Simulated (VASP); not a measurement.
# WSe2 (P6_3/mmc) in VASP: a series of runs

WSe2 is run at these levels: r2SCAN; tasks: single point.

All numbers are computed with VASP 6.6.1; they aren't measurements. Logs are shortened: lines on timing, memory, paths and dates and some standing lists are left out, and cuts for length are marked.

**What was measured.**

From “Time-resolved XUV ARPES with tunable 24–33 eV laser pulses at 30 meV resolution”, 2019, pmc:6684652, for a bulk crystal of WSe2: band gap 1.3 eV (indirect).

How close the calculation comes is told below.

### Step 1. The cell of the first run

The structure is hexagonal, space group P6_3/mmc (No. 194). The conventional cell has a = 3.295 Å, b = 3.295 Å, c = 13.051 Å, α = 90.00°, β = 90.00°, γ = 120.00°. Within 3.3 Å of W (site symmetry -6m2) lie 6 Se at 2.53 Å and 6 W at 3.29 Å. Within 3.4 Å of Se (site symmetry 3m) lie 3 W at 2.53 Å and 7 Se at 3.29 to 3.33 Å.

### Step 2. Single point, r2SCAN (20.45 Å³/atom)

The input, POSCAR:

```
WSe2
1.0
    3.2946729830      0.0000000000      0.0000000000
   -1.6473364915      2.8532705005      0.0000000000
    0.0000000000      0.0000000000     13.0510961528
W Se
2 4
Direct
    0.3333333333      0.6666666667      0.2500000000
    0.6666666667      0.3333333333      0.7500000000
    0.3333333333      0.6666666667      0.6224920012
    0.6666666667      0.3333333333      0.1224920012
    0.3333333333      0.6666666667      0.8775079988
    0.6666666667      0.3333333333      0.3775079988
```

The input, INCAR.step1:

```
PREC = Accurate
ENCUT = 520
ISMEAR = 0
SIGMA = 0.02
LREAL = False
LASPH = True
NELM = 100
NBANDS = 35
GGA = PE
ALGO = Normal
EDIFF = 1E-4
LWAVE = True
LCHARG = False
```

The input, INCAR.step2:

```
PREC = Accurate
ENCUT = 520
EDIFF = 1E-7
ISMEAR = 0
SIGMA = 0.02
LREAL = False
LASPH = True
NELM = 100
ALGO = Normal
ISIF = 2
LWAVE = False
LCHARG = True
METAGGA = R2SCAN
LMIXTAU = True
LELF = True
LVHAR = True
NBANDS = 35
ISTART = 1
```

The input, KPOINTS:

```
regular mesh
0
Gamma
  12 12 2
```

Potentials or basis: VASP PAW PBE potentials, release 64 (W_sv, Se).

Launch:

```sh
$ cat potpaw_PBE.64/W_sv/POTCAR potpaw_PBE.64/Se/POTCAR > POTCAR
$ cp INCAR.step1 INCAR
$ mpirun -np 1 vasp_std > vasp.out
$ cp INCAR.step2 INCAR
$ mpirun -np 1 vasp_std > vasp.out
```

OUTCAR:

```text
PREC = Accurate
   ENCUT = 520
   EDIFF = 1E-7
   ISMEAR = 0
   LREAL = False
   LASPH = True
   NELM = 100
   ISIF = 2
   METAGGA = R2SCAN
   ISTART = 1

 ion  position               nearest neighbor table
   1  0.333  0.667  0.250-   4 2.53   6 2.53   4 2.53   6 2.53   4 2.53   6 2.53
   2  0.667  0.333  0.750-   3 2.53   5 2.53   3 2.53   5 2.53   3 2.53   5 2.53
   3  0.333  0.667  0.622-   2 2.53   2 2.53   2 2.53
   4  0.667  0.333  0.122-   1 2.53   1 2.53   1 2.53
   5  0.333  0.667  0.878-   2 2.53   2 2.53   2 2.53
   6  0.667  0.333  0.378-   1 2.53   1 2.53   1 2.53

  LATTYP: Found a hexagonal cell.
 ALAT       =     3.2946729830
 C/A-ratio  =     3.9612720959

  Lattice vectors:

 A1 = (   3.2946729830,   0.0000000000,   0.0000000000)
 A2 = (  -1.6473364915,   2.8532705005,   0.0000000000)
 A3 = (   0.0000000000,   0.0000000000,  13.0510961528)

Analysis of symmetry for initial positions (statically):
=====================================================================
 Subroutine PRICEL returns:
 Original cell was already a primitive cell.

 Routine SETGRP: Setting up the symmetry group for a
 hexagonal supercell.

 Subroutine GETGRP returns: Found 24 space group operations
 (whereof 12 operations were pure point group operations)
 out of a pool of 24 trial point group operations.

The static configuration has the point symmetry D_3d.
 The point group associated with its full space group is D_6h.

Analysis of symmetry for dynamics (positions and initial velocities):
=====================================================================
 Subroutine PRICEL returns:
 Original cell was already a primitive cell.

 Routine SETGRP: Setting up the symmetry group for a
 hexagonal supercell.

 Subroutine GETGRP returns: Found 24 space group operations
 (whereof 12 operations were pure point group operations)
 out of a pool of 24 trial point group operations.

The dynamic configuration has the point symmetry D_3d.
 The point group associated with its full space group is D_6h.

 Subroutine INISYM returns: Found 24 space group operations
 (whereof 12 operations are pure point group operations),
 and found     1 'primitive' translations

----------------------------------------------------------------------------------------

                                     Primitive cell

  volume of cell :     122.6880

  direct lattice vectors                    reciprocal lattice vectors
     3.294672983  0.000000000  0.000000000     0.303520260  0.175237504  0.000000000
    -1.647336491  2.853270500  0.000000000     0.000000000  0.350475007  0.000000000
     0.000000000  0.000000000 13.051096153     0.000000000  0.000000000  0.076621917

  length of vectors
     3.294672983  3.294672983 13.051096153     0.350475007  0.350475007  0.076621917

  position of ions in fractional coordinates (direct lattice)
     0.333333333  0.666666667  0.250000000
     0.666666667  0.333333333  0.750000000
     0.333333333  0.666666667  0.622492001
     0.666666667  0.333333333  0.122492001
     0.333333333  0.666666667  0.877507999
     0.666666667  0.333333333  0.377507999

  ion indices of the primitive-cell ions
   primitive index   ion index
                 1           1
                 2           2
                 3           3
                 4           4
                 5           5
                 6           6

----------------------------------------------------------------------------------------

 KPOINTS: regular mesh

Automatic generation of k-mesh.
 Grid dimensions read from file:
 generate k-points for:   12   12    2

 Generating k-lattice:

  Cartesian coordinates                     Fractional coordinates (reciprocal lattice)
     0.025293355  0.014603125  0.000000000     0.083333333  0.000000000  0.000000000
     0.000000000  0.029206251  0.000000000     0.000000000  0.083333333  0.000000000
     0.000000000  0.000000000  0.038310958     0.000000000  0.000000000  0.500000000

  Length of vectors
     0.029206251  0.029206251  0.038310958

  Shift w.r.t. Gamma in fractional coordinates (k-lattice)
     0.000000000  0.000000000  0.000000000

 Subroutine IBZKPT returns following result:
 ===========================================

 Found     38 irreducible k-points:

 Following reciprocal coordinates:
            Coordinates               Weight
  0.000000  0.000000  0.000000      1.000000
  0.083333 -0.000000  0.000000      6.000000
  0.166667 -0.000000  0.000000      6.000000
  0.250000 -0.000000  0.000000      6.000000
  0.333333 -0.000000  0.000000      6.000000
  0.416667 -0.000000  0.000000      6.000000
[... 16 lines left out ...]
  0.250000 -0.000000  0.500000      6.000000
  0.333333 -0.000000  0.500000      6.000000
 [... further k-points ...]
   k-points           NKPTS =     38   k-points in BZ     NKDIM =     38   number of bands    NBANDS=     35
   number of dos      NEDOS =    301   number of ions     NIONS =      6
   total plane-waves  NPLWV =  76832
   dimension x,y,z NGX =    28 NGY =   28 NGZ =   98
   dimension x,y,z NGXF=    56 NGYF=   56 NGZF=  196
   ions per type =               2   4
   NGX,Y,Z   is equivalent  to a cutoff of  14.13, 14.13, 12.48 a.u.
   NGXF,Y,Z  is equivalent  to a cutoff of  28.26, 28.26, 24.97 a.u.
 SYSTEM =  unknown system
   PREC   = accura    normal or accurate (medium, high low for compatibility)
   ISTART =      1    job   : 0-new  1-cont  2-samecut
   ICHARG =      0    charge: 1-file 2-atom 10-const
   ISPIN  =      1    spin polarized calculation?
   LNONCOLLINEAR =      F non collinear calculations
   LSORBIT =      F    spin-orbit coupling
   LASPH  =      T    aspherical Exc in radial PAW
   ENCUT  =  520.0 eV  38.22 Ry    6.18 a.u.   6.13  6.13 24.27*2*pi/ulx,y,z
   NELM   =    100;   NELMIN=  2; NELMDL=  0     # of ELM steps
   EDIFF  = 0.1E-06   stopping-criterion for ELM
   LREAL  =      F    real-space projection
   EDIFFG = 0.1E-05   stopping-criterion for IOM
   NSW    =      0    number of steps for IOM
   IBRION =     -1    ionic relax: 0-MD 1-quasi-New 2-CG
   NFREE  =      0    steps in history (QN), initial steepest desc. (CG)
   ISIF   =      2    stress and relaxation
   ISYM   =      2    0-nonsym 1-usesym 2-fastsym
   POTIM  = 0.5000    time-step for ionic-motion
   TEBEG  =    0.0;   TEEND  =   0.0 temperature during run
   PSTRESS=    0.0 pullay stress
   NELECT =      52.0000    total number of electrons
   NUPDOWN=      -1.0000    fix difference up-down
   EMIN   =  10.00;   EMAX   =-10.00  energy-range for DOS
   EFERMI =   0.00;   METHOD = LEGACY
   ISMEAR =     0;   SIGMA  =   0.02  broadening in eV -4-tet -1-fermi 0-gaus
   EFERMI_NEDOS =   21; number of points for ismear=-14 and -15
   IALGO  =     38    algorithm
   IMIX   =      4    mixing-type and parameters
     AMIX     =   0.40;   BMIX     =  1.00
     AMIX_MAG =   1.60;   BMIX_MAG =  1.00
  volume/ion in A,a.u.               =      20.45       137.99
  Fermi-wavevector in a.u.,A,eV,Ry     =   1.229726  2.323846 20.575101  1.512227
  Thomas-Fermi vector in A             =   2.364603
   LORBIT       =      0    0 simple, 1 ext, 2 COOP (PROOUT), +10 PAW based schemes
   METAGGA = R2SCAN    functional components
   LHFCALC =     F    Hartree Fock is set to
   AEXX    =    0.0000 exact exchange contribution
   IVDW    =     0    specifies the selected vdW correction
   LEPSILON=     F    determine dielectric tensor
   LRPA    =     F    only Hartree local field effects (RPA)
 non-spin polarized calculation
 Gauss-broadening in eV      SIGMA  =   0.02
  energy-cutoff  :      520.00
  volume of cell :      122.69
 maximum number of plane-waves:      3340
 NGX is ok and might be reduce to    28

 number of electron      51.9999991 magnetization

 Free energy of the ion-electron system (eV)
  ---------------------------------------------------
  ext. energy  EPLUGINS =         0.00000000
  ---------------------------------------------------
  free energy    TOTEN  =      -163.54940249 eV

  energy without entropy =     -163.54940249  energy(sigma->0) =     -163.54940249

 E-fermi :   6.2641     XC(G=0): -11.3369

 val. band max:        6.0042600367   @ k =   0.0000   0.0000   0.0000
 cond. band min:       7.1327637014   @ k =   0.1667   0.1667   0.0000
 fundamental gap:      1.1285036647
 Fermi energy:         6.2640535547

 k-point     1 :       0.0000    0.0000    0.0000
  band No.  band energies     occupation
      1     -70.3180      2.00000
      2     -70.3180      2.00000
      3     -33.9129      2.00000
      4     -33.9129      2.00000
      5     -33.7917      2.00000
      6     -33.7917      2.00000
[... 27 lines left out ...]
     34       9.0470      0.00000
     35      11.0096      0.00000

 k-point     2 :       0.0833   -0.0000    0.0000
  band No.  band energies     occupation
      1     -70.3172      2.00000
      2     -70.3172      2.00000
      3     -33.9096      2.00000
      4     -33.9096      2.00000
      5     -33.8086      2.00000
      6     -33.8086      2.00000
[... 27 lines left out ...]
     34       9.0122      0.00000
     35      11.6006      0.00000

 k-point     3 :       0.1667   -0.0000    0.0000
  band No.  band energies     occupation
      1     -70.3151      2.00000
      2     -70.3151      2.00000
      3     -33.9007      2.00000
      4     -33.9006      2.00000
      5     -33.8543      2.00000
      6     -33.8543      2.00000
[... 27 lines left out ...]
     34       9.4839      0.00000
     35      12.5440      0.00000
[... 723 lines left out ...]
 k-point    23 :       0.2500   -0.0000    0.5000
  band No.  band energies     occupation
      1     -70.3122      2.00000
      2     -70.3122      2.00000
      3     -33.9162      2.00000
      4     -33.9162      2.00000
      5     -33.8884      2.00000
      6     -33.8884      2.00000
[... 27 lines left out ...]
     34       9.8294      0.00000
     35      12.8857      0.00000

 k-point    24 :       0.3333   -0.0000    0.5000
  band No.  band energies     occupation
      1     -70.3092      2.00000
      2     -70.3092      2.00000
      3     -33.9774      2.00000
      4     -33.9774      2.00000
      5     -33.8761      2.00000
      6     -33.8761      2.00000
[... 27 lines left out ...]
     34      10.1198      0.00000
     35      12.0590      0.00000

 [... further k-points ...]

------------------------ aborting loop because EDIFF is reached ----------------------------------------

  FORCE on cell =-STRESS in cart. coord.  units (eV):
  Direction    XX          YY          ZZ          XY          YZ          ZX
  --------------------------------------------------------------------------------------
  -------------------------------------------------------------------------------------
  Total        1.7526768      1.7526768      1.7966557      0.0000000      0.0000000     -0.0000000
  in kB       22.8881227     22.8881227     23.4624410      0.0000000      0.0000000     -0.0000000
  external PRESSURE =      23.0795621 kB  Pullay stress =       0.0000000 kB

 VOLUME and BASIS-vectors are now :
 -----------------------------------------------------------------------------
  energy-cutoff  :      520.00
  volume of cell :      122.69
      direct lattice vectors                 reciprocal lattice vectors
     3.294672983  0.000000000  0.000000000     0.303520260  0.175237504  0.000000000
    -1.647336491  2.853270500  0.000000000     0.000000000  0.350475007  0.000000000
     0.000000000  0.000000000 13.051096153     0.000000000  0.000000000  0.076621917

 POSITION                                       TOTAL-FORCE (eV/Angst)
 -----------------------------------------------------------------------------------
     -0.00000      1.90218      3.26277         0.000000      0.000000      0.000000
      1.64734      0.95109      9.78832        -0.000000     -0.000000      0.000000
     -0.00000      1.90218      8.12420         0.000000      0.000000     -0.046878
      1.64734      0.95109      1.59865         0.000000      0.000000     -0.046878
     -0.00000      1.90218     11.45244        -0.000000      0.000000      0.046878
      1.64734      0.95109      4.92689        -0.000000      0.000000      0.046878
 -----------------------------------------------------------------------------------
    total drift:                               -0.000000      0.000000     -0.000000

  FREE ENERGIE OF THE ION-ELECTRON SYSTEM (eV)
  ---------------------------------------------------
  free  energy   TOTEN  =      -163.5494024911 eV

  energy  without entropy=     -163.5494024911  energy(sigma->0) =     -163.54940249
```

Run time: 6 min. Hardware: 1 thread of Intel Xeon 6975P-C (Granite Rapids), shared host; peak memory 0.36 GiB.

What came out:

```yaml
Free_energy: -163.5494 eV
Pressure: 2.3 GPa
Largest_force: 0.047 eV/Å
Band_gap_on_the_k_mesh: 1.13 eV (least direct gap 1.62 eV)
```

Forces on the atoms (eV/Å):
```
W    0.000  0.000  0.000
W    0.000  0.000  0.000
Se   0.000  0.000 -0.047
Se   0.000  0.000 -0.047
Se   0.000  0.000  0.047
Se   0.000  0.000  0.047
```

Levels at points of the mesh, in eV from the valence-band top:
```
           k point  band 24  band 25  band 26  band 27  band 28  band 29
(0.00, 0.00, 0.00)    -1.26    -1.09     0.00     2.75     2.75     2.80
(0.50, 0.00, 0.00)    -1.51    -1.36    -1.32     2.20     2.24     2.45
(0.00, 0.00, 0.50)    -1.70    -0.25    -0.25     2.76     2.76     2.76
(0.50, 0.00, 0.50)    -1.43    -1.42    -1.42     2.22     2.22     2.62
```

Caveat: the PAW data sets were made with another functional, which shifts forces and pressure a little; spin-orbit coupling is left out, which moves the levels of the heavy elements.

### Step 3. Single point, r2SCAN (21.10 Å³/atom)

This run uses another cell than the first one, of 21.10 Å³/atom.

The input, POSCAR:

```
WSe2
1.0
    3.3069826898      0.0000000000      0.0000000000
   -1.6534913449      2.8639310193      0.0000000000
    0.0000000000      0.0000000000     13.3675450359
W Se
2 4
Direct
    0.3333333333      0.6666666667      0.2500000000
    0.6666666667      0.3333333333      0.7500000000
    0.3333333333      0.6666666667      0.6256148057
    0.6666666667      0.3333333333      0.1256148057
    0.3333333333      0.6666666667      0.8743851943
    0.6666666667      0.3333333333      0.3743851943
```

The input, INCAR.step1:

```
SYSTEM = WSe2
ALGO = Normal
EDIFF = 1E-4
ENCUT = 520
GGA = PE
ISMEAR = 0
LASPH = .True.
LCHARG = .False.
LREAL = .False.
LWAVE = .True.
NBANDS = 35
NELM = 100
PREC = Accurate
SIGMA = 0.02
```

The input, INCAR.step2:

```
SYSTEM = WSe2
ALGO = Normal
EDIFF = 1E-6
ENCUT = 520
ISIF = 2
ISMEAR = 0
ISTART = 1
LASPH = .True.
LCHARG = .False.
LMIXTAU = .True.
LREAL = .False.
LWAVE = .False.
METAGGA = R2SCAN
NBANDS = 35
NELM = 100
PREC = Accurate
SIGMA = 0.02
```

The input, KPOINTS:

```
k-points
0
Gamma
  12 12 2
  0 0 0
```

Potentials or basis: VASP PAW PBE potentials, release 64 (W_sv, Se).

Launch:

```sh
$ cat potpaw_PBE.64/W_sv/POTCAR potpaw_PBE.64/Se/POTCAR > POTCAR
$ cp INCAR.step1 INCAR
$ mpirun -np 1 vasp_std > vasp.out
$ cp INCAR.step2 INCAR
$ mpirun -np 1 vasp_std > vasp.out
```

It took 5.8 min on 1 thread of Intel Xeon 6975P-C (Granite Rapids), shared host; peak memory 0.37 GiB.

The run converged. Its results:

| Quantity | Value |
| --- | --- |
| Free energy | -163.5835 eV |
| Pressure | 1.1 GPa |
| Largest force | 0.044 eV/Å |
| Band gap on the k mesh | 1.23 eV (least direct gap 1.59 eV) |

Forces on the atoms (eV/Å):
```
W    0.000  0.000  0.000
W    0.000  0.000  0.000
Se   0.000  0.000 -0.044
Se   0.000  0.000 -0.044
Se   0.000  0.000  0.044
Se   0.000  0.000  0.044
```

Levels at points of the mesh, in eV from the valence-band top:
| k point | band 23 | band 24 | band 25 | band 26 | band 27 | band 28 | band 29 | band 30 |
| --- | --- | --- | --- | --- | --- | --- | --- | --- |
| (0.00, 0.00, 0.00) | -1.64 | -1.38 | -0.96 | 0.00 | 2.79 | 2.79 | 2.83 | 2.83 |
| (0.50, 0.00, 0.00) | -1.46 | -1.40 | -1.30 | -1.29 | 2.23 | 2.26 | 2.50 | 2.74 |
| (0.00, 0.00, 0.50) | -1.66 | -1.66 | -0.25 | -0.25 | 2.80 | 2.80 | 2.80 | 2.80 |
| (0.50, 0.00, 0.50) | -1.38 | -1.38 | -1.34 | -1.34 | 2.24 | 2.24 | 2.64 | 2.64 |

Caveat: the PAW data sets were made with another functional, which shifts forces and pressure a little; spin-orbit coupling is left out, which moves the levels of the heavy elements.

### Step 4. Single point, r2SCAN

This run uses another cell than the first one, of 21.75 Å³/atom.

The input, POSCAR:

```
WSe2
1.0
    3.3152289721      0.0000000000      0.0000000000
   -1.6576144860      2.8710725092      0.0000000000
    0.0000000000      0.0000000000     13.7125020895
W Se
2 4
Direct
    0.3333333333      0.6666666667      0.2500000000
    0.6666666667      0.3333333333      0.7500000000
    0.3333333333      0.6666666667      0.6288316839
    0.6666666667      0.3333333333      0.1288316839
    0.3333333333      0.6666666667      0.8711683161
    0.6666666667      0.3333333333      0.3711683161
```

INCAR.step1 is that of step 3.

INCAR.step2 is that of step 3.

KPOINTS is that of step 3.

Launch:

```sh
$ cat potpaw_PBE.64/W_sv/POTCAR potpaw_PBE.64/Se/POTCAR > POTCAR
$ cp INCAR.step1 INCAR
$ mpirun -np 1 vasp_std > vasp.out
$ cp INCAR.step2 INCAR
$ mpirun -np 1 vasp_std > vasp.out
```

It took 6.4 min on 1 thread of Intel Xeon 6975P-C (Granite Rapids), shared host; peak memory 0.38 GiB.

Results (log left out):

* Free energy: -163.5933 eV
* Pressure: 0.3 GPa
* Largest force: 0.045 eV/Å
* Band gap on the k mesh: 1.34 eV (least direct gap 1.58 eV)

Forces in eV/Å, atoms in the order of the input:
```
W    0.000  0.000  0.000
W    0.000  0.000  0.000
Se   0.000  0.000 -0.045
Se   0.000  0.000 -0.045
Se   0.000  0.000  0.045
Se   0.000  0.000  0.045
```

Levels at points of the mesh, in eV from the valence-band top:
```tsv
k point	band 23	band 24	band 25	band 26	band 27	band 28	band 29	band 30
(0.00, 0.00, 0.00)	-1.60	-1.49	-0.84	0.00	2.84	2.84	2.87	2.87
(0.50, 0.00, 0.00)	-1.39	-1.30	-1.28	-1.22	2.26	2.29	2.57	2.75
(0.00, 0.00, 0.50)	-1.61	-1.61	-0.24	-0.24	2.85	2.85	2.85	2.85
(0.50, 0.00, 0.50)	-1.33	-1.33	-1.26	-1.26	2.27	2.27	2.67	2.67
```

Caveat: the PAW data sets were made with another functional, which shifts forces and pressure a little; spin-orbit coupling is left out, which moves the levels of the heavy elements.

### Step 5. Summary

```csv
cell,gap on the mesh (eV),pressure (GPa),largest force (eV/Å)
"a = 3.295, b = 3.295, c = 13.051 Å, angles 90.0, 90.0, 120.0°, 6 atoms, atomic positions A",1.13,2.3,0.05
"a = 3.307, b = 3.307, c = 13.368 Å, angles 90.0, 90.0, 120.0°, 6 atoms, atomic positions B",1.23,1.1,0.04
"a = 3.315, b = 3.315, c = 13.713 Å, angles 90.0, 90.0, 120.0°, 6 atoms, atomic positions C",1.34,0.3,0.04
```

Alike in all rows: task single point; level r2SCAN; potentials or basis VASP PAW PBE potentials, release 64 (W_sv, Se); no spin polarisation; k mesh 12 × 12 × 2; cutoff (eV) 520; smearing gaussian 0.02 eV.

Caveats: the PAW data sets were made with another functional, which shifts forces and pressure a little; spin-orbit coupling is left out, which moves the levels of the heavy elements.

Total energies depend on the potentials used, so only differences within one code and one set of settings carry meaning.

### Step 6. How close it comes

Step 4. Measured gap of WSe2: 1.3 eV (indirect; “Time-resolved XUV ARPES with tunable 24–33 eV laser pulses at 30 meV resolution”, 2019, pmc:6684652). This calculation gives 1.34 eV (+0.04 eV). Spin-orbit coupling on Se, W is left out. The value is that of r2SCAN on a finite k mesh, which can miss the band edges, without temperature or zero-point motion.
